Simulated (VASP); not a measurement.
# ScAgSbCl (P3m1) in VASP: single point with PBE

Aim: the single point of ScAgSbCl with PBE.

Everything below comes from runs of VASP 6.6.1. Logs are shortened: lines on timing, memory, paths and dates and some standing lists are left out, and cuts for length are marked.

## Step 1: The cell of the first run

It takes space group P3m1 (No. 156, trigonal). The conventional cell has a = 4.173 Å, b = 4.173 Å, c = 7.355 Å, α = 90.00°, β = 90.00°, γ = 120.00°. Within 3.7 Å of Sc (site symmetry 3m) lie 3 Cl at 2.80 Å and 3 Sb at 2.90 Å and 1 Ag at 2.96 Å. Ag (site symmetry 3m) has 3 Sb at 2.76 Å and 1 Sc at 2.96 Å within 3.6 Å. Within 3.6 Å of Sb (site symmetry 3m) lie 3 Ag at 2.76 Å and 3 Sc at 2.90 Å. Within 3.9 Å of Cl (site symmetry 3m) lie 3 Sc at 2.80 Å and 3 Ag at 3.83 Å and 3 Sb at 3.87 Å.

The cell was generated, and may not be a known phase.

## Step 2: Single point, PBE

File INCAR:

```
SYSTEM = ScAgSbCl
  ALGO = Normal
  EDIFF = 1E-6
  ENCUT = 500
  GGA = PE
  GGA_COMPAT = .False.
  ISIF = 2
  ISMEAR = 0
  LASPH = .True.
  LCHARG = .False.
  LREAL = .False.
  LWAVE = .False.
  NBANDS = 25
  NELM = 120
  PREC = Accurate
  SIGMA = 0.1
```

File KPOINTS:

```
k-points
0
Gamma
  6 6 4
  0 0 0
```

File POSCAR:

```
ScAgSbCl
1.0
    4.1730594670      0.0000000000      0.0000000000
   -2.0865297335      3.6139755099      0.0000000000
    0.0000000000      0.0000000000      7.3547585121
Sc Ag Sb Cl
1 1 1 1
Direct
    0.6666666667      0.3333333333      0.5723732125
    0.6666666667      0.3333333333      0.1702531378
    0.0000000000      0.0000000000      0.3538019538
    0.3333333333      0.6666666667      0.7653112959
```

Potentials or basis: VASP PAW PBE potentials, release 64 (Sc_sv, Ag, Sb, Cl).

Started as:

```
$ cat potpaw_PBE.64/Sc_sv/POTCAR potpaw_PBE.64/Ag/POTCAR potpaw_PBE.64/Sb/POTCAR potpaw_PBE.64/Cl/POTCAR > POTCAR
$ mpirun -np 1 vasp_std > vasp.out
```

OUTCAR:

```text
SYSTEM = ScAgSbCl
   EDIFF = 1E-6
   ENCUT = 500
   GGA = PE
   ISIF = 2
   ISMEAR = 0
   LASPH = .True.
   LREAL = .False.
   NELM = 120
   PREC = Accurate

 ion  position               nearest neighbor table
   1  0.667  0.333  0.572-   4 2.80   4 2.80   4 2.80   3 2.90   3 2.90   3 2.90   2 2.96
   2  0.667  0.333  0.170-   3 2.76   3 2.76   3 2.76   1 2.96
   3  0.000  0.000  0.354-   2 2.76   2 2.76   2 2.76   1 2.90   1 2.90   1 2.90
   4  0.333  0.667  0.765-   1 2.80   1 2.80   1 2.80

  LATTYP: Found a hexagonal cell.
 ALAT       =     4.1730594670
 C/A-ratio  =     1.7624379835

  Lattice vectors:

 A1 = (   4.1730594670,   0.0000000000,   0.0000000000)
 A2 = (  -2.0865297335,   3.6139755099,   0.0000000000)
 A3 = (   0.0000000000,   0.0000000000,   7.3547585121)

Analysis of symmetry for initial positions (statically):
=====================================================================
 Subroutine PRICEL returns:
 Original cell was already a primitive cell.

 Routine SETGRP: Setting up the symmetry group for a
 hexagonal supercell.

 Subroutine GETGRP returns: Found  6 space group operations
 (whereof  6 operations were pure point group operations)
 out of a pool of 24 trial point group operations.

The static configuration has the point symmetry C_3v.

Analysis of symmetry for dynamics (positions and initial velocities):
=====================================================================
 Subroutine PRICEL returns:
 Original cell was already a primitive cell.

 Routine SETGRP: Setting up the symmetry group for a
 hexagonal supercell.

 Subroutine GETGRP returns: Found  6 space group operations
 (whereof  6 operations were pure point group operations)
 out of a pool of 24 trial point group operations.

The dynamic configuration has the point symmetry C_3v.

 Subroutine INISYM returns: Found  6 space group operations
 (whereof  6 operations are pure point group operations),
 and found     1 'primitive' translations

----------------------------------------------------------------------------------------

                                     Primitive cell

  volume of cell :     110.9196

  direct lattice vectors                    reciprocal lattice vectors
     4.173059467  0.000000000  0.000000000     0.239632339  0.138351795  0.000000000
    -2.086529733  3.613975510  0.000000000     0.000000000  0.276703591  0.000000000
     0.000000000  0.000000000  7.354758512     0.000000000  0.000000000  0.135966395

  length of vectors
     4.173059467  4.173059467  7.354758512     0.276703591  0.276703591  0.135966395

  position of ions in fractional coordinates (direct lattice)
     0.666666667  0.333333333  0.572373212
     0.666666667  0.333333333  0.170253138
     0.000000000  0.000000000  0.353801954
     0.333333333  0.666666667  0.765311296

  ion indices of the primitive-cell ions
   primitive index   ion index
                 1           1
                 2           2
                 3           3
                 4           4

----------------------------------------------------------------------------------------

 KPOINTS: k-points

Automatic generation of k-mesh.
 Grid dimensions read from file:
 generate k-points for:    6    6    4

 Generating k-lattice:

  Cartesian coordinates                     Fractional coordinates (reciprocal lattice)
     0.039938723  0.023058633  0.000000000     0.166666667 -0.000000000  0.000000000
     0.000000000  0.046117265  0.000000000     0.000000000  0.166666667  0.000000000
     0.000000000  0.000000000  0.033991599     0.000000000  0.000000000  0.250000000

  Length of vectors
     0.046117265  0.046117265  0.033991599

  Shift w.r.t. Gamma in fractional coordinates (k-lattice)
     0.000000000  0.000000000  0.000000000

 Subroutine IBZKPT returns following result:
 ===========================================

 Found     24 irreducible k-points:

 Following reciprocal coordinates:
            Coordinates               Weight
  0.000000  0.000000  0.000000      1.000000
  0.166667  0.000000  0.000000      6.000000
  0.333333  0.000000  0.000000      6.000000
  0.500000  0.000000  0.000000      3.000000
  0.166667  0.166667  0.000000      6.000000
  0.333333  0.166667  0.000000     12.000000
[... 16 lines left out ...]
  0.333333  0.166667  0.500000     12.000000
  0.333333  0.333333  0.500000      2.000000
   k-points           NKPTS =     24   k-points in BZ     NKDIM =     24   number of bands    NBANDS=     25
   number of dos      NEDOS =    301   number of ions     NIONS =      4
   total plane-waves  NPLWV =  48600
   dimension x,y,z NGX =    30 NGY =   30 NGZ =   54
   dimension x,y,z NGXF=    60 NGYF=   60 NGZF=  108
   ions per type =               1   1   1   1
   NGX,Y,Z   is equivalent  to a cutoff of  11.95, 11.95, 12.21 a.u.
   NGXF,Y,Z  is equivalent  to a cutoff of  23.90, 23.90, 24.41 a.u.
 SYSTEM =  ScAgSbCl
   PREC   = accura    normal or accurate (medium, high low for compatibility)
   ISTART =      0    job   : 0-new  1-cont  2-samecut
   ICHARG =      2    charge: 1-file 2-atom 10-const
   ISPIN  =      1    spin polarized calculation?
   LNONCOLLINEAR =      F non collinear calculations
   LSORBIT =      F    spin-orbit coupling
   LASPH  =      T    aspherical Exc in radial PAW
   ENCUT  =  500.0 eV  36.75 Ry    6.06 a.u.   7.61  7.61 13.41*2*pi/ulx,y,z
   NELM   =    120;   NELMIN=  2; NELMDL= -5     # of ELM steps
   EDIFF  = 0.1E-05   stopping-criterion for ELM
   LREAL  =      F    real-space projection
   EDIFFG = 0.1E-04   stopping-criterion for IOM
   NSW    =      0    number of steps for IOM
   IBRION =     -1    ionic relax: 0-MD 1-quasi-New 2-CG
   NFREE  =      0    steps in history (QN), initial steepest desc. (CG)
   ISIF   =      2    stress and relaxation
   ISYM   =      2    0-nonsym 1-usesym 2-fastsym
   POTIM  = 0.5000    time-step for ionic-motion
   TEBEG  =    0.0;   TEEND  =   0.0 temperature during run
   PSTRESS=    0.0 pullay stress
   NELECT =      34.0000    total number of electrons
   NUPDOWN=      -1.0000    fix difference up-down
   EMIN   =  10.00;   EMAX   =-10.00  energy-range for DOS
   EFERMI =   0.00;   METHOD = LEGACY
   ISMEAR =     0;   SIGMA  =   0.10  broadening in eV -4-tet -1-fermi 0-gaus
   EFERMI_NEDOS =   21; number of points for ismear=-14 and -15
   IALGO  =     38    algorithm
   IMIX   =      4    mixing-type and parameters
     AMIX     =   0.40;   BMIX     =  1.00
     AMIX_MAG =   1.60;   BMIX_MAG =  1.00
  volume/ion in A,a.u.               =      27.73       187.13
  Fermi-wavevector in a.u.,A,eV,Ry     =   1.103820  2.085918 16.577602  1.218419
  Thomas-Fermi vector in A             =   2.240284
   LORBIT       =      0    0 simple, 1 ext, 2 COOP (PROOUT), +10 PAW based schemes
   GGA     = PE    functional components
   LHFCALC =     F    Hartree Fock is set to
   AEXX    =    0.0000 exact exchange contribution
   IVDW    =     0    specifies the selected vdW correction
   LEPSILON=     F    determine dielectric tensor
   LRPA    =     F    only Hartree local field effects (RPA)
 non-spin polarized calculation
 Gauss-broadening in eV      SIGMA  =   0.10
  energy-cutoff  :      500.00
  volume of cell :      110.92
 maximum number of plane-waves:      2853
   NGX = 15   NGY = 15   NGZ = 27

 number of electron      33.9999997 magnetization

 Free energy of the ion-electron system (eV)
  ---------------------------------------------------
  ext. energy  EPLUGINS =         0.00000000
  ---------------------------------------------------
  free energy    TOTEN  =       -17.77893612 eV

  energy without entropy =      -17.77888148  energy(sigma->0) =      -17.77890880

 E-fermi :   4.6148     XC(G=0):  -8.9397

 val. band max:        4.4165026110   @ k =   0.0000   0.0000   0.5000
 cond. band min:       4.8282365329   @ k =   0.3333   0.0000   0.5000
 fundamental gap:      0.4117339219
 Fermi energy:         4.6147672039

 k-point     1 :       0.0000    0.0000    0.0000
  band No.  band energies     occupation
      1     -46.0995      2.00000
      2     -24.7676      2.00000
      3     -24.6919      2.00000
      4     -24.6919      2.00000
      5     -12.1846      2.00000
      6      -5.4117      2.00000
[... 17 lines left out ...]
     24       8.5419      0.00000
     25      10.5881      0.00000

 k-point     2 :       0.1667    0.0000    0.0000
  band No.  band energies     occupation
      1     -46.0991      2.00000
      2     -24.7659      2.00000
      3     -24.6996      2.00000
      4     -24.6936      2.00000
      5     -12.1519      2.00000
      6      -5.2380      2.00000
[... 17 lines left out ...]
     24       9.3439      0.00000
     25      10.1239      0.00000

 k-point     3 :       0.3333    0.0000    0.0000
  band No.  band energies     occupation
      1     -46.0982      2.00000
      2     -24.7624      2.00000
      3     -24.7151      2.00000
      4     -24.6969      2.00000
      5     -12.0864      2.00000
      6      -4.8231      2.00000
[... 17 lines left out ...]
     24       8.5939      0.00000
     25       9.0570      0.00000

 k-point     4 :       0.5000    0.0000    0.0000
  band No.  band energies     occupation
      1     -46.0978      2.00000
      2     -24.7607      2.00000
      3     -24.7227      2.00000
      4     -24.6985      2.00000
      5     -12.0537      2.00000
      6      -4.5626      2.00000
[... 17 lines left out ...]
     24       8.3398      0.00000
     25       8.8456      0.00000
[... 477 lines left out ...]
 k-point    22 :       0.1667    0.1667    0.5000
  band No.  band energies     occupation
      1     -46.0984      2.00000
      2     -24.7633      2.00000
      3     -24.7097      2.00000
      4     -24.6976      2.00000
      5     -12.1023      2.00000
      6      -4.9462      2.00000
[... 17 lines left out ...]
     24       9.0745      0.00000
     25       9.9523      0.00000

 k-point    23 :       0.3333    0.1667    0.5000
  band No.  band energies     occupation
      1     -46.0978      2.00000
      2     -24.7607      2.00000
      3     -24.7187      2.00000
      4     -24.7027      2.00000
      5     -12.0538      2.00000
      6      -4.5661      2.00000
[... 17 lines left out ...]
     24       8.9049      0.00000
     25       9.6755      0.00000

 k-point    24 :       0.3333    0.3333    0.5000
  band No.  band energies     occupation
      1     -46.0976      2.00000
      2     -24.7598      2.00000
      3     -24.7134      2.00000
      4     -24.7127      2.00000
      5     -12.0380      2.00000
      6      -4.4292      2.00000
[... 17 lines left out ...]
     24       8.3085      0.00000
     25       9.6594      0.00000

------------------------ aborting loop because EDIFF is reached ----------------------------------------

  FORCE on cell =-STRESS in cart. coord.  units (eV):
  Direction    XX          YY          ZZ          XY          YZ          ZX
  --------------------------------------------------------------------------------------
  -------------------------------------------------------------------------------------
  Total        0.1459239      0.1459239      0.3831314      0.0000000     -0.0000000     -0.0000000
  in kB        2.1077979      2.1077979      5.5341404      0.0000000     -0.0000000     -0.0000000
  external PRESSURE =       3.2499120 kB  Pullay stress =       0.0000000 kB

 VOLUME and BASIS-vectors are now :
 -----------------------------------------------------------------------------
  energy-cutoff  :      500.00
  volume of cell :      110.92
      direct lattice vectors                 reciprocal lattice vectors
     4.173059467  0.000000000  0.000000000     0.239632339  0.138351795  0.000000000
    -2.086529733  3.613975510  0.000000000     0.000000000  0.276703591  0.000000000
     0.000000000  0.000000000  7.354758512     0.000000000  0.000000000  0.135966395

 POSITION                                       TOTAL-FORCE (eV/Angst)
 -----------------------------------------------------------------------------------
      2.08653      1.20466      4.20967         0.000000     -0.000000      0.156694
      2.08653      1.20466      1.25217        -0.000000      0.000000     -0.033208
      0.00000      0.00000      2.60213         0.000000     -0.000000     -0.143420
     -0.00000      2.40932      5.62868        -0.000000      0.000000      0.019934
 -----------------------------------------------------------------------------------
    total drift:                                0.000000     -0.000000      0.000766

  FREE ENERGIE OF THE ION-ELECTRON SYSTEM (eV)
  ---------------------------------------------------
  free  energy   TOTEN  =       -17.7789361169 eV

  energy  without entropy=      -17.7788814798  energy(sigma->0) =      -17.77890880
```

Wall time 67 s (1 thread of Intel Xeon (Emerald Rapids), shared host); peak memory 0.26 GiB.

Results:

```yaml
Free_energy: -17.7789 eV
Pressure: 0.3 GPa
Largest_force: 0.157 eV/Å
Band_gap_on_the_k_mesh: 0.41 eV (least direct gap 0.66 eV)
```

Forces on the atoms (eV/Å):
```
Sc   0.000  0.000  0.157
Ag   0.000  0.000 -0.033
Sb   0.000  0.000 -0.143
Cl   0.000  0.000  0.020
```

Levels at points of the mesh, in eV from the valence-band top:
```csv
k point,band 14,band 15,band 16,band 17,band 18,band 19,band 20,band 21
"(0.00, 0.00, 0.00)",-4.30,-1.98,-0.05,-0.05,0.60,0.93,0.93,1.39
"(0.50, 0.00, 0.00)",-4.02,-3.42,-1.71,-0.70,0.52,1.51,1.55,1.94
"(0.00, 0.00, 0.50)",-4.30,-2.90,0.00,0.00,0.81,0.89,0.89,2.89
"(0.50, 0.00, 0.50)",-4.04,-3.22,-1.46,-0.68,0.46,1.27,1.55,1.66
```

Caveat: semilocal functionals underestimate gaps, and a narrow one can read as zero; spin-orbit coupling is left out, which moves the levels of the heavy elements.
